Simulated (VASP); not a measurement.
# EuS (Fm-3m) in VASP: single point with r2SCAN

Aim: the single point of EuS with r2SCAN.

All numbers are computed with VASP 6.6.1; they aren't measurements. Logs are shortened: lines on timing, memory, paths and dates and some standing lists are left out, and cuts for length are marked.

## (1) The cell of the first run

Symmetry: Fm-3m, No. 225, cubic system. Conventional cell: a = 6.074 Å, b = 6.074 Å, c = 6.074 Å, α = 90.00°, β = 90.00°, γ = 90.00°. Within 4.0 Å of Eu (site symmetry m-3m) lie 6 S at 3.04 Å. S (site symmetry m-3m) has 6 Eu at 3.04 Å within 4.0 Å.

## (2) Single point, r2SCAN, collinear spin, ferromagnetic start

The input, POSCAR:

```
EuS
1.0
    0.0000000000      3.0369167916      3.0369167916
    3.0369167916      0.0000000000      3.0369167916
    3.0369167916      3.0369167916      0.0000000000
Eu S
1 1
Direct
    0.0000000000      0.0000000000      0.0000000000
    0.5000000000      0.5000000000      0.5000000000
```

The input, INCAR.step1:

```
SYSTEM = EuS
  ALGO = Normal
  EDIFF = 1E-5
  ENCUT = 800
  GGA = PE
  GGA_COMPAT = .False.
  ISMEAR = -1
  ISPIN = 2
  LASPH = .True.
  LCHARG = .False.
  LMAXMIX = 6
  LREAL = .False.
  LWAVE = .True.
  MAGMOM = 7 0
  NBANDS = 22
  NELM = 200
  PREC = Accurate
  SIGMA = 0.05
```

The input, INCAR.step2:

```
SYSTEM = EuS
  ALGO = Normal
  EDIFF = 1E-6
  ENCUT = 800
  GGA_COMPAT = .False.
  ISIF = 2
  ISMEAR = -1
  ISPIN = 2
  ISTART = 1
  LASPH = .True.
  LCHARG = .False.
  LMAXMIX = 6
  LMIXTAU = .True.
  LORBIT = 11
  LREAL = .False.
  LWAVE = .False.
  MAGMOM = 7 0
  METAGGA = R2SCAN
  NBANDS = 22
  NELM = 200
  PREC = Accurate
  SIGMA = 0.05
```

The input, KPOINTS:

```
k-points
0
Gamma
  8 8 8
  0 0 0
```

Potentials or basis: VASP PAW PBE potentials, release 64 (Eu, S).

Launch:

```
> cat potpaw_PBE.64/Eu/POTCAR potpaw_PBE.64/S/POTCAR > POTCAR
> cp INCAR.step1 INCAR
> mpirun -np 1 vasp_std > vasp.out
> cp INCAR.step2 INCAR
> mpirun -np 1 vasp_std > vasp.out
```

OUTCAR:

```text
SYSTEM = EuS
   EDIFF = 1E-6
   ENCUT = 800
   ISIF = 2
   ISMEAR = -1
   ISPIN = 2
   ISTART = 1
   LASPH = .True.
   LORBIT = 11
   LREAL = .False.
   METAGGA = R2SCAN
   NELM = 200
   PREC = Accurate

 ion  position               nearest neighbor table
   1  0.000  0.000  0.000-   2 3.04   2 3.04   2 3.04   2 3.04   2 3.04   2 3.04
   2  0.500  0.500  0.500-   1 3.04   1 3.04   1 3.04   1 3.04   1 3.04   1 3.04

  LATTYP: Found a face centered cubic cell.
 ALAT       =     6.0738335832

  Lattice vectors:

 A1 = (   0.0000000000,   3.0369167916,   3.0369167916)
 A2 = (   3.0369167916,   0.0000000000,   3.0369167916)
 A3 = (   3.0369167916,   3.0369167916,   0.0000000000)

Analysis of symmetry for initial positions (statically):
=====================================================================
 Subroutine PRICEL returns:
 Original cell was already a primitive cell.

 Routine SETGRP: Setting up the symmetry group for a
 face centered cubic supercell.

 Subroutine GETGRP returns: Found 48 space group operations
 (whereof 48 operations were pure point group operations)
 out of a pool of 48 trial point group operations.

The static configuration has the point symmetry O_h .

Analysis of symmetry for dynamics (positions and initial velocities):
=====================================================================
 Subroutine PRICEL returns:
 Original cell was already a primitive cell.

 Routine SETGRP: Setting up the symmetry group for a
 face centered cubic supercell.

 Subroutine GETGRP returns: Found 48 space group operations
 (whereof 48 operations were pure point group operations)
 out of a pool of 48 trial point group operations.

The dynamic configuration has the point symmetry O_h .

Analysis of structural, dynamic, and magnetic symmetry:
=====================================================================
 Subroutine PRICEL returns:
 Original cell was already a primitive cell.

 Routine SETGRP: Setting up the symmetry group for a
 face centered cubic supercell.

 Subroutine GETGRP returns: Found 48 space group operations
 (whereof 48 operations were pure point group operations)
 out of a pool of 48 trial point group operations.

The overall configuration has the point symmetry O_h .

 Subroutine INISYM returns: Found 48 space group operations
 (whereof 48 operations are pure point group operations),
 and found     1 'primitive' translations

----------------------------------------------------------------------------------------

                                     Primitive cell

  volume of cell :      56.0181

  direct lattice vectors                    reciprocal lattice vectors
     0.000000000  3.036916792  3.036916792    -0.164640665  0.164640665  0.164640665
     3.036916792  0.000000000  3.036916792     0.164640665 -0.164640665  0.164640665
     3.036916792  3.036916792  0.000000000     0.164640665  0.164640665 -0.164640665

  length of vectors
     4.294848914  4.294848914  4.294848914     0.285165997  0.285165997  0.285165997

  position of ions in fractional coordinates (direct lattice)
     0.000000000  0.000000000  0.000000000
     0.500000000  0.500000000  0.500000000

  ion indices of the primitive-cell ions
   primitive index   ion index
                 1           1
                 2           2

----------------------------------------------------------------------------------------

 KPOINTS: k-points

Automatic generation of k-mesh.
 Grid dimensions read from file:
 generate k-points for:    8    8    8

 Generating k-lattice:

  Cartesian coordinates                     Fractional coordinates (reciprocal lattice)
    -0.020580083  0.020580083  0.020580083     0.125000000  0.000000000  0.000000000
     0.020580083 -0.020580083  0.020580083     0.000000000  0.125000000  0.000000000
     0.020580083  0.020580083 -0.020580083     0.000000000  0.000000000  0.125000000

  Length of vectors
     0.035645750  0.035645750  0.035645750

  Shift w.r.t. Gamma in fractional coordinates (k-lattice)
     0.000000000  0.000000000  0.000000000

 Subroutine IBZKPT returns following result:
 ===========================================

 Found     29 irreducible k-points:

 Following reciprocal coordinates:
            Coordinates               Weight
  0.000000  0.000000  0.000000      1.000000
  0.125000  0.000000  0.000000      8.000000
  0.250000  0.000000  0.000000      8.000000
  0.375000  0.000000  0.000000      8.000000
  0.500000  0.000000  0.000000      4.000000
  0.125000  0.125000  0.000000      6.000000
[... 16 lines left out ...]
  0.500000  0.250000  0.125000     48.000000
 -0.375000  0.250000  0.125000     24.000000
 [... further k-points ...]
   k-points           NKPTS =     29   k-points in BZ     NKDIM =     29   number of bands    NBANDS=     22
   number of dos      NEDOS =    301   number of ions     NIONS =      2
   total plane-waves  NPLWV =  64000
   dimension x,y,z NGX =    40 NGY =   40 NGZ =   40
   dimension x,y,z NGXF=    80 NGYF=   80 NGZF=   80
   ions per type =               1   1
   NGX,Y,Z   is equivalent  to a cutoff of  15.48, 15.48, 15.48 a.u.
   NGXF,Y,Z  is equivalent  to a cutoff of  30.97, 30.97, 30.97 a.u.
 SYSTEM =  EuS
   PREC   = accura    normal or accurate (medium, high low for compatibility)
   ISTART =      1    job   : 0-new  1-cont  2-samecut
   ICHARG =      0    charge: 1-file 2-atom 10-const
   ISPIN  =      2    spin polarized calculation?
   LNONCOLLINEAR =      F non collinear calculations
   LSORBIT =      F    spin-orbit coupling
   LASPH  =      T    aspherical Exc in radial PAW
   ENCUT  =  800.0 eV  58.80 Ry    7.67 a.u.   9.90  9.90  9.90*2*pi/ulx,y,z
   NELM   =    200;   NELMIN=  2; NELMDL=  0     # of ELM steps
   EDIFF  = 0.1E-05   stopping-criterion for ELM
   LREAL  =      F    real-space projection
   EDIFFG = 0.1E-04   stopping-criterion for IOM
   NSW    =      0    number of steps for IOM
   IBRION =     -1    ionic relax: 0-MD 1-quasi-New 2-CG
   NFREE  =      0    steps in history (QN), initial steepest desc. (CG)
   ISIF   =      2    stress and relaxation
   ISYM   =      2    0-nonsym 1-usesym 2-fastsym
   POTIM  = 0.5000    time-step for ionic-motion
   TEBEG  =    0.0;   TEEND  =   0.0 temperature during run
   PSTRESS=    0.0 pullay stress
   NELECT =      23.0000    total number of electrons
   NUPDOWN=      -1.0000    fix difference up-down
   EMIN   =  10.00;   EMAX   =-10.00  energy-range for DOS
   EFERMI =   0.00;   METHOD = LEGACY
   ISMEAR =    -1;   SIGMA  =   0.05  broadening in eV -4-tet -1-fermi 0-gaus
   EFERMI_NEDOS =   21; number of points for ismear=-14 and -15
   IALGO  =     38    algorithm
   IMIX   =      4    mixing-type and parameters
     AMIX     =   0.40;   BMIX     =  1.00
     AMIX_MAG =   1.60;   BMIX_MAG =  1.00
  volume/ion in A,a.u.               =      28.01       189.01
  Fermi-wavevector in a.u.,A,eV,Ry     =   1.216768  2.299359 20.143767  1.480525
  Thomas-Fermi vector in A             =   2.352111
   LORBIT       =     11    0 simple, 1 ext, 2 COOP (PROOUT), +10 PAW based schemes
   METAGGA = R2SCAN    functional components
   LHFCALC =     F    Hartree Fock is set to
   AEXX    =    0.0000 exact exchange contribution
   IVDW    =     0    specifies the selected vdW correction
   LEPSILON=     F    determine dielectric tensor
   LRPA    =     F    only Hartree local field effects (RPA)
 spin polarized calculation
  energy-cutoff  :      800.00
  volume of cell :       56.02
 maximum number of plane-waves:      2892
   NGX = 19   NGY = 19   NGZ = 19

 number of electron      22.9999998 magnetization       6.9984680

 Free energy of the ion-electron system (eV)
  ---------------------------------------------------
  ext. energy  EPLUGINS =         0.00000000
  ---------------------------------------------------
  free energy    TOTEN  =       -52.54610091 eV

  energy without entropy =      -52.53957275  energy(sigma->0) =      -52.54283683

 E-fermi :   4.0035     XC(G=0):  -9.7973

 val. band max:        3.9667136515   @ k =   0.0000   0.0000   0.0000
 cond. band min:       4.1001340421   @ k =   0.5000   0.5000   0.0000
 fundamental gap:      0.1334203905
 Fermi energy:         4.0034873720

 spin component 1

 k-point     1 :       0.0000    0.0000    0.0000
  band No.  band energies     occupation
      1     -39.0464      1.00000
      2     -17.1769      1.00000
      3     -17.1769      1.00000
      4     -17.1769      1.00000
      5     -10.0512      1.00000
      6       0.9767      1.00000
[... 14 lines left out ...]
     21       6.1018      0.00000
     22      11.6790      0.00000
[... 552 lines left out ...]
  band No.  band energies     occupation
      1     -39.0352      1.00000
      2     -17.3862      1.00000
      3     -17.2501      1.00000
      4     -17.2156      1.00000
      5      -9.4401      1.00000
      6      -0.9941      1.00000
[... 14 lines left out ...]
     21      10.1310      0.00000
     22      11.0093      0.00000

 [... further k-points ...]

 spin component 2

 k-point     1 :       0.0000    0.0000    0.0000
  band No.  band energies     occupation
      1     -35.3593      1.00000
      2     -14.5761      1.00000
      3     -14.5761      1.00000
      4     -14.5760      1.00000
      5     -10.0760      1.00000
      6       1.0993      1.00000
[... 14 lines left out ...]
     21      10.2739      0.00000
     22      12.9923      0.00000
[... 552 lines left out ...]
  band No.  band energies     occupation
      1     -35.3419      1.00000
      2     -14.9272      1.00000
      3     -14.6812      1.00000
      4     -14.6307      1.00000
      5      -9.4021      1.00000
      6      -0.7604      1.00000
[... 14 lines left out ...]
     21      11.4717      0.00000
     22      12.1427      0.00000

 [... further k-points ...]

------------------------ aborting loop because EDIFF is reached ----------------------------------------

  FORCE on cell =-STRESS in cart. coord.  units (eV):
  Direction    XX          YY          ZZ          XY          YZ          ZX
  --------------------------------------------------------------------------------------
  -------------------------------------------------------------------------------------
  Total       -1.6696660     -1.6696660     -1.6696660      0.0000000      0.0000000      0.0000000
  in kB      -47.7541935    -47.7541935    -47.7541935      0.0000000      0.0000000      0.0000000
  external PRESSURE =     -47.7541935 kB  Pullay stress =       0.0000000 kB

 VOLUME and BASIS-vectors are now :
 -----------------------------------------------------------------------------
  energy-cutoff  :      800.00
  volume of cell :       56.02
      direct lattice vectors                 reciprocal lattice vectors
     0.000000000  3.036916792  3.036916792    -0.164640665  0.164640665  0.164640665
     3.036916792  0.000000000  3.036916792     0.164640665 -0.164640665  0.164640665
     3.036916792  3.036916792  0.000000000     0.164640665  0.164640665 -0.164640665

 POSITION                                       TOTAL-FORCE (eV/Angst)
 -----------------------------------------------------------------------------------
      0.00000      0.00000      0.00000         0.000000      0.000000     -0.000000
      3.03692      3.03692      3.03692        -0.000000     -0.000000      0.000000
 -----------------------------------------------------------------------------------
    total drift:                                0.000000     -0.000000     -0.000000

  FREE ENERGIE OF THE ION-ELECTRON SYSTEM (eV)
  ---------------------------------------------------
  free  energy   TOTEN  =       -52.5461009069 eV

  energy  without entropy=      -52.5395727480  energy(sigma->0) =      -52.54283683

 total charge

# of ion       s       p       d       f       tot
--------------------------------------------------
    1        2.032   5.805   0.239   6.721  14.797
    2        1.304   2.448   0.000   0.000   3.752
--------------------------------------------------
tot          3.336   8.253   0.239   6.721  18.549

 magnetization (x)

# of ion       s       p       d       f       tot
--------------------------------------------------
    1       -0.026  -0.192   0.071   6.699   6.551
    2       -0.008  -0.069   0.000   0.000  -0.077
--------------------------------------------------
tot         -0.034  -0.261   0.071   6.699   6.474
```

Run time: 17 min. Hardware: 1 thread of Oxide Virtual Turin-like, shared host; peak memory 0.36 GiB.

Results:

```
Free energy                                           : -52.5461 eV
Pressure                                              : -4.8 GPa
Band gap on the k mesh                                : zero (filled and empty bands overlap)
Net moment                                            : 7.00 μB per cell
Site moments                                          : Eu +6.55; S -0.08 μB
Valence electrons inside the program's atomic spheres : Eu 14.80; S 3.75
```

Caveat: the cell stands under tension; the PAW data sets were made with another functional, which shifts forces and pressure a little; spin-orbit coupling is left out, which moves the levels of the heavy elements; a cell with one magnetic atom can't hold antiferromagnetic order, which such compounds often take; semilocal functionals describe open f shells poorly, which spoils levels, moments and volumes.

The gap in the log of VASP goes by the Fermi energy; the results here count the filled bands.